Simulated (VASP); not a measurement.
# FeO (Fm-3m) in VASP: further runs

The runs below take FeO through single point, with RPBE+D4+U, PBEsol+U.

All numbers are computed with VASP 6.6.1; they aren't measurements. Logs are shortened: lines on timing, memory, paths and dates and some standing lists are left out, and cuts for length are marked.

### Step 1. The cell of the first run

The structure is cubic, space group Fm-3m (No. 225). Conventional cell: a = 4.381 Å, b = 4.381 Å, c = 4.381 Å, α = 90.00°, β = 90.00°, γ = 90.00°. Fe (site symmetry m-3m) has 6 O at 2.19 Å within 2.9 Å. O (site symmetry m-3m) has 6 Fe at 2.19 Å within 2.9 Å.

### Step 2. Single point, RPBE+D4+U, collinear spin, ferromagnetic start (10.51 Å³/atom)

INCAR

```
PREC     = Accurate       # precision mode
ENCUT    = 600            # plane-wave cutoff, eV
EDIFF    = 1E-6           # SCF threshold, eV
ISMEAR   = 0              # smearing method
SIGMA    = 0.05           # smearing width, eV
LREAL    = F              # projectors in reciprocal space
LASPH    = T              # aspherical terms in the spheres
NELM     = 200            # most SCF steps
ALGO     = Normal         # electronic algorithm
ISIF     = 2              # what is computed and relaxed
LWAVE    = F              # write WAVECAR
LCHARG   = F              # write CHGCAR
ISPIN    = 2              # spin polarisation
MAGMOM   = 3.87 0.21      # initial moments
LORBIT   = 11             # projections on sites
LMAXMIX  = 4              # l up to which the mixer works
LDAU     = T              # DFT+U
LDAUTYPE = 2            
LDAUL    = 2 -1           # shell
LDAUU    = 4 0            # U, eV
LDAUJ    = 0 0          
LDAUPRINT= 1            
GGA      = RP             # functional
IVDW     = 13             # dispersion correction
NBANDS   = 18             # bands
GGA_COMPAT= F
```

KPOINTS

```
regular mesh
0
Gamma
  10 10 10
```

POSCAR

```
FeO
1.0
    0.0000000000      2.1905346530      2.1905346530
    2.1905346530      0.0000000000      2.1905346530
    2.1905346530      2.1905346530      0.0000000000
Fe O
1 1
Direct
    0.0000000000      0.0000000000      0.0000000000
    0.5000000000      0.5000000000      0.5000000000
```

Potentials or basis: VASP PAW PBE potentials, release 64 (Fe, O).

Started as:

```bash
$ cat potpaw_PBE.64/Fe/POTCAR potpaw_PBE.64/O/POTCAR > POTCAR
$ mpirun -np 1 vasp_std > vasp.out
```

OUTCAR:

```text
PREC = Accurate
   ENCUT = 600
   EDIFF = 1E-6
   ISMEAR = 0
   LREAL = F
   LASPH = T
   NELM = 200
   ISIF = 2
   ISPIN = 2
   LORBIT = 11
   GGA = RP
   IVDW = 13

 ion  position               nearest neighbor table
   1  0.000  0.000  0.000-   2 2.19   2 2.19   2 2.19   2 2.19   2 2.19   2 2.19
   2  0.500  0.500  0.500-   1 2.19   1 2.19   1 2.19   1 2.19   1 2.19   1 2.19

  LATTYP: Found a face centered cubic cell.
 ALAT       =     4.3810693060

  Lattice vectors:

 A1 = (   0.0000000000,   2.1905346530,   2.1905346530)
 A2 = (   2.1905346530,   0.0000000000,   2.1905346530)
 A3 = (   2.1905346530,   2.1905346530,   0.0000000000)

Analysis of symmetry for initial positions (statically):
=====================================================================
 Subroutine PRICEL returns:
 Original cell was already a primitive cell.

 Routine SETGRP: Setting up the symmetry group for a
 face centered cubic supercell.

 Subroutine GETGRP returns: Found 48 space group operations
 (whereof 48 operations were pure point group operations)
 out of a pool of 48 trial point group operations.

The static configuration has the point symmetry O_h .

Analysis of symmetry for dynamics (positions and initial velocities):
=====================================================================
 Subroutine PRICEL returns:
 Original cell was already a primitive cell.

 Routine SETGRP: Setting up the symmetry group for a
 face centered cubic supercell.

 Subroutine GETGRP returns: Found 48 space group operations
 (whereof 48 operations were pure point group operations)
 out of a pool of 48 trial point group operations.

The dynamic configuration has the point symmetry O_h .

Analysis of structural, dynamic, and magnetic symmetry:
=====================================================================
 Subroutine PRICEL returns:
 Original cell was already a primitive cell.

 Routine SETGRP: Setting up the symmetry group for a
[... 172 lines left out ...]
  o =  0.1003  v =  0.0000  0.0000  0.0000  0.0000  0.0000  0.0000 -0.0000 -0.0122 -0.0000 -0.9999      0.0000  0.0000  0.0000  0.0000  0.0000  0.0000  0.0000  0.0000  0.0000  0.0000
  o =  0.3119  v =  0.0000  0.0000  0.0000  0.0000  0.0000  0.0012 -0.1555  0.0000  0.9878 -0.0000      0.0000  0.0000  0.0000  0.0000  0.0000  0.0000  0.0000  0.0000  0.0000  0.0000
  o =  0.3119  v =  0.0000  0.0000  0.0000  0.0000  0.0000  0.0003 -0.9878 -0.0000 -0.1555  0.0000      0.0000  0.0000  0.0000  0.0000  0.0000  0.0000  0.0000  0.0000  0.0000  0.0000
  o =  0.3119  v =  0.0000  0.0000  0.0000  0.0000  0.0000  1.0000  0.0005 -0.0000 -0.0011  0.0000      0.0000  0.0000  0.0000  0.0000  0.0000  0.0000  0.0000  0.0000  0.0000  0.0000
  o =  0.9670  v =  1.0000  0.0000  0.0000  0.0000  0.0000  0.0000  0.0000  0.0000  0.0000  0.0000      0.0000  0.0000  0.0000  0.0000  0.0000  0.0000  0.0000  0.0000  0.0000  0.0000
  o =  0.9670  v =  0.0000 -0.9997 -0.0000 -0.0236 -0.0000  0.0000  0.0000  0.0000  0.0000  0.0000      0.0000  0.0000  0.0000  0.0000  0.0000  0.0000  0.0000  0.0000  0.0000  0.0000
  o =  0.9670  v =  0.0000 -0.0236  0.0000  0.9997  0.0000  0.0000  0.0000  0.0000  0.0000  0.0000      0.0000  0.0000  0.0000  0.0000  0.0000  0.0000  0.0000  0.0000  0.0000  0.0000
  o =  1.0086  v =  0.0000  0.0000 -0.0356  0.0000 -0.9994  0.0000  0.0000  0.0000  0.0000  0.0000      0.0000  0.0000  0.0000  0.0000  0.0000  0.0000  0.0000  0.0000  0.0000  0.0000
  o =  1.0086  v =  0.0000  0.0000 -0.9994  0.0000  0.0356  0.0000  0.0000  0.0000  0.0000  0.0000      0.0000  0.0000  0.0000  0.0000  0.0000  0.0000  0.0000  0.0000  0.0000  0.0000

 number of electron      14.0000001 magnetization       4.0023463

 Free energy of the ion-electron system (eV)
  ---------------------------------------------------
  ext. energy  EPLUGINS =         0.00000000
  ---------------------------------------------------
  free energy    TOTEN  =       -12.17124532 eV

  energy without entropy =      -12.16940152  energy(sigma->0) =      -12.17032342

 E-fermi :   6.3882     XC(G=0): -11.7174

 val. band max:        6.3756690080   @ k =  -0.3000   0.1000   0.0000
 cond. band min:       6.3931488860   @ k =  -0.3000   0.1000   0.0000
 fundamental gap:      0.0174798779
 Fermi energy:         6.3881673043

 spin component 1

 k-point     1 :       0.0000    0.0000    0.0000
  band No.  band energies     occupation
      1     -14.3509      1.00000
      2      -0.1516      1.00000
      3      -0.1516      1.00000
      4      -0.0528      1.00000
      5      -0.0528      1.00000
      6      -0.0528      1.00000
[... 1001 lines left out ...]
     17      34.1587      0.00000
     18      35.3859      0.00000

 [... further k-points ...]

------------------------ aborting loop because EDIFF is reached ----------------------------------------

  DFT-D4 for vdW energy calculation

  Edisp (eV):   -1.36888

  FORCE on cell =-STRESS in cart. coord.  units (eV):
  Direction    XX          YY          ZZ          XY          YZ          ZX
  --------------------------------------------------------------------------------------
  -------------------------------------------------------------------------------------
  Total      -1.49420    -1.49420    -1.49420    -0.00000     0.00000    -0.00000
  in kB    -113.87760  -113.87760  -113.87760    -0.00000     0.00000    -0.00000
  external pressure =     -113.88 kB  Pullay stress =        0.00 kB

 VOLUME and BASIS-vectors are now :
 -----------------------------------------------------------------------------
  energy-cutoff  :      600.00
  volume of cell :       21.02
      direct lattice vectors                 reciprocal lattice vectors
     0.000000000  2.190534653  2.190534653    -0.228254778  0.228254778  0.228254778
     2.190534653  0.000000000  2.190534653     0.228254778 -0.228254778  0.228254778
     2.190534653  2.190534653  0.000000000     0.228254778  0.228254778 -0.228254778

 POSITION                                       TOTAL-FORCE (eV/Angst)
 -----------------------------------------------------------------------------------
      0.00000      0.00000      0.00000         0.000000     -0.000000      0.000000
      2.19053      2.19053      2.19053        -0.000000      0.000000     -0.000000
 -----------------------------------------------------------------------------------
    total drift:                                0.000000      0.000000      0.000000

  FREE ENERGIE OF THE ION-ELECTRON SYSTEM (eV)
  ---------------------------------------------------
  free  energy   TOTEN  =       -13.5401297885 eV

  energy  without entropy=      -13.5382859866  energy(sigma->0) =      -13.53920789

 total charge

# of ion       s       p       d       tot
------------------------------------------
    1        0.277   0.332   6.034   6.644
    2        1.555   3.446   0.000   5.001
--------------------------------------------------
tot          1.832   3.779   6.034  11.645

 magnetization (x)

# of ion       s       p       d       tot
------------------------------------------
    1        0.026   0.018   3.778   3.822
    2        0.020   0.176   0.000   0.197
--------------------------------------------------
tot          0.046   0.194   3.778   4.019
```

OSZICAR:

```text
N       E                     dE             d eps       ncg     rms          rms(c)
DAV:   1     0.838550054210E+02    0.83855E+02   -0.75121E+03  3576   0.101E+03
DAV:   2    -0.869341373810E+01   -0.92548E+02   -0.77214E+02  3490   0.220E+02
DAV:   3    -0.148062919645E+02   -0.61129E+01   -0.60265E+01  3872   0.618E+01
DAV:   4    -0.148545025320E+02   -0.48211E-01   -0.48185E-01  4028   0.518E+00
DAV:   5    -0.148547758017E+02   -0.27327E-03   -0.27326E-03  3926   0.405E-01    0.162E+01
DAV:   6    -0.124617757325E+02    0.23930E+01   -0.14552E+01  4394   0.603E+01    0.234E+01
DAV:   7    -0.121773917912E+02    0.28438E+00   -0.14462E+00  4028   0.240E+01    0.109E+01
DAV:   8    -0.121795275081E+02   -0.21357E-02   -0.18026E-01  4170   0.370E+00    0.556E+00
DAV:   9    -0.121698220787E+02    0.97054E-02   -0.18463E-02  4062   0.143E+00    0.735E-01
DAV:  10    -0.121709429412E+02   -0.11209E-02   -0.36520E-03  4208   0.484E-01    0.125E-01
DAV:  11    -0.121711326534E+02   -0.18971E-03   -0.28762E-04  4294   0.246E-01    0.106E-01
DAV:  12    -0.121712222818E+02   -0.89628E-04   -0.43318E-05  3736   0.558E-02    0.399E-02
DAV:  13    -0.121712449066E+02   -0.22625E-04   -0.18835E-05  4196   0.419E-02    0.494E-03
DAV:  14    -0.121712453183E+02   -0.41171E-06   -0.18823E-06  3536   0.122E-02
   1 F= -.13540130E+02 E0= -.13539208E+02  d E =-.184380E-02  mag=     4.0020
```

stdout:

```text
POSCAR found type information on POSCAR FeO
 POSCAR found :  2 types and       2 ions
 scaLAPACK will be used
 -----------------------------------------------------------------------------
|                                                                             |
|                                                                             |
|     You enforced a specific xc type in the INCAR file but a different       |
|     I HOPE YOU KNOW WHAT YOU ARE DOING!                                     |
|                                                                             |
 -----------------------------------------------------------------------------

 LDA part: xc-table for (Slater+PW92), standard interpolation
 POSCAR, INCAR and KPOINTS ok, starting setup
 FFT: planning ... GRIDC
 FFT: planning ... GRID_SOFT
 FFT: planning ... GRID
 WAVECAR not read
 entering main loop
```

Run time: 58 s. Hardware: 1 thread of AMD EPYC (Zen 3), shared host; peak memory 0.16 GiB.

Results:

* Free energy: -13.5401 eV
* Pressure: -11.4 GPa
* Band gap on the k mesh: zero (filled and empty bands overlap)
* Net moment: 4.00 μB per cell
* Site moments: Fe +3.82; O +0.20 μB
* Valence electrons inside the program's atomic spheres: Fe 6.64; O 5.00
* Dispersion energy per atom: -0.684 eV

Eigenvalues of the final occupation matrices:
| site | spin | trace | eigenvalues |
| --- | --- | --- | --- |
| site 1 d | 1 | 4.92 | 0.97 0.97 0.97 1.01 1.01 |
| site 1 d | 2 | 1.14 | 0.10 0.10 0.31 0.31 0.31 |

Caveat: the cell stands under tension; the PAW data sets were made with another functional, which shifts forces and pressure a little; a cell with one magnetic atom can't hold antiferromagnetic order, which such compounds often take. The state reached can hang on the start; a lower one may exist.

### Step 3. Single point, RPBE+D4+U, collinear spin, ferromagnetic start (10.30 Å³/atom)

This run uses another cell than the first one, of 10.30 Å³/atom.

INCAR

```
  PREC = Accurate
  ENCUT = 600
  EDIFF = 1E-6
  ISMEAR = 0
  SIGMA = 0.05
  LREAL = F
  LASPH = T
  NELM = 200
  ALGO = Normal
  ISIF = 2
  LWAVE = F
  LCHARG = T
  ISPIN = 2
  MAGMOM = 3.86 0.21
  LORBIT = 11
  LMAXMIX = 4
  LDAU = T
  LDAUTYPE = 2
  LDAUL = 2 -1
  LDAUU = 4 0
  LDAUJ = 0 0
  LDAUPRINT = 1
  GGA = RP
  IVDW = 13
  LELF = T
  LVHAR = T
  NBANDS = 18
  GGA_COMPAT = F
```

KPOINTS

```
Automatic mesh
0
Gamma
  10 10 10
```

POSCAR

```
FeO
1.0
    0.0000000000      2.1758326352      2.1758326352
    2.1758326352      0.0000000000      2.1758326352
    2.1758326352      2.1758326352      0.0000000000
Fe O
1 1
Direct
    0.0000000000      0.0000000000      0.0000000000
    0.5000000000      0.5000000000      0.5000000000
```

Potentials or basis: VASP PAW PBE potentials, release 64 (Fe, O).

Started as:

```bash
$ cat potpaw_PBE.64/Fe/POTCAR potpaw_PBE.64/O/POTCAR > POTCAR
$ mpirun -np 1 vasp_std > vasp.out
```

It took 69 s on 1 thread of Intel Xeon 8481C, shared host; peak memory 0.19 GiB.

It converged, with:

```
Free energy                                           : -13.5665 eV
Pressure                                              : -8.5 GPa
Band gap on the k mesh                                : zero (filled and empty bands overlap)
Net moment                                            : 4.00 μB per cell
Site moments                                          : Fe +3.82; O +0.20 μB
Valence electrons inside the program's atomic spheres : Fe 6.67; O 5.01
Dispersion energy per atom                            : -0.696 eV
```

Levels at points of the mesh, in eV from the Fermi level:
Spin up:
```csv
k point,band 5,band 6,band 7,band 8,band 9,band 10,band 11,band 12,band 13,band 14
"(0.00, 0.00, 0.00)",-6.46,-6.46,-4.00,-4.00,-4.00,-0.48,15.03,15.05,15.05,15.05
"(0.50, 0.00, 0.00)",-5.82,-5.82,-4.73,-1.95,-1.95,3.62,7.76,11.88,11.88,17.77
"(0.50, 0.50, 0.00)",-5.69,-5.57,-5.57,-5.15,-5.15,4.55,8.27,9.09,14.00,14.00
```
Spin down:
```
           k point  band 2  band 3  band 4  band 5  band 6  band 7  band 8  band 9
(0.00, 0.00, 0.00)   -3.62   -3.62   -3.62   -0.69   -0.69   -0.69    0.20    1.12
(0.50, 0.00, 0.00)   -8.20   -5.09   -5.09    0.40    0.40    0.52    3.31    3.31
(0.50, 0.50, 0.00)   -7.20   -4.77   -4.77   -2.06    0.72    0.72    1.66    1.92
```

Eigenvalues of the final occupation matrices:
| site | spin | trace | eigenvalues |
| --- | --- | --- | --- |
| site 1 d | 1 | 4.92 | 0.97 0.97 0.97 1.01 1.01 |
| site 1 d | 2 | 1.14 | 0.10 0.10 0.31 0.31 0.31 |

Caveat: the cell stands under tension; the PAW data sets were made with another functional, which shifts forces and pressure a little; a cell with one magnetic atom can't hold antiferromagnetic order, which such compounds often take. The state reached can hang on the start; a lower one may exist.

(Part 1 of 2 ends here.)

The gap in the log of VASP goes by the Fermi energy; the results here count the filled bands.